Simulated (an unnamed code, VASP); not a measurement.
## Hf7S: VASP beside the unnamed code

```
Hf S
1.0
     6.49381    0.00000    0.00000
    -3.24690    5.62380    0.00000
     0.00000    0.00000    5.45894
Hf S
7 1
Direct
  0.50048 0.00097 0.50000
  0.99903 0.49951 0.50000
  0.50048 0.49951 0.50000
  0.16737 0.83263 0.00000
  0.66526 0.83263 0.00000
  0.16737 0.33474 0.00000
  0.66667 0.33333 0.00000
  0.00000 0.00000 0.50000
```

Change from the starting cell: species swapped into the Mg7Sb type (P-6m2, No. 187).

Alike in both runs: task relaxation of cell and atoms; functional PBE; k mesh 3 × 3 × 4; occupations gaussian, width 0.1 eV; no spin polarisation.

```csv
,VASP,unnamed code
version,VASP 6.6.1,unnamed code
potentials or method,"VASP PAW PBE potentials, release 64 (Hf_pv, S), cutoff 600 eV","scalar-relativistic, plane waves, PAW"
valence electrons in the cell,76,188
```

```csv
,VASP,unnamed code,unnamed code less VASP
"gap on the k mesh at the Fermi level, each at its own relaxed structure (eV)",none,none,-
relaxed volume (Å³/atom),21.15,21.21,+0.056
relaxed cell length with the largest relative difference (Å),5.086,5.094,+0.0078
```

A gap of «none» marks a metal or a gap that the smearing closes. VASP's potentials hold 76 valence electrons a cell and the unnamed code's 188, so a difference there can come from the potentials and not from the codes.

The k mesh is coarse, so the values compare programs but aren't converged. Neither program's run includes spin-orbit coupling. Noted on VASP's run: the volume moved by over 15 %.

Run times:

|  | VASP | unnamed code |
| --- | --- | --- |
| wall time | not given | 34 s |
| run on | 1 core | 1 thread |
| processor | Intel Xeon 8259CL | AMD EPYC 9R45 (Zen 5) |
| launch command | `mpirun -np 1 vasp_std > vasp.out` | `dft run input.yaml --threads 1 --pin off --max-ram 2560MiB --backend cpu --events-out ev --progress --plain --runs-dir out` |

Each run was timed once on a shared host, so it is rough. The unnamed code's time covers its whole relaxation, of 5 steps. The unnamed code was a development build. These times show the scale of the cost.
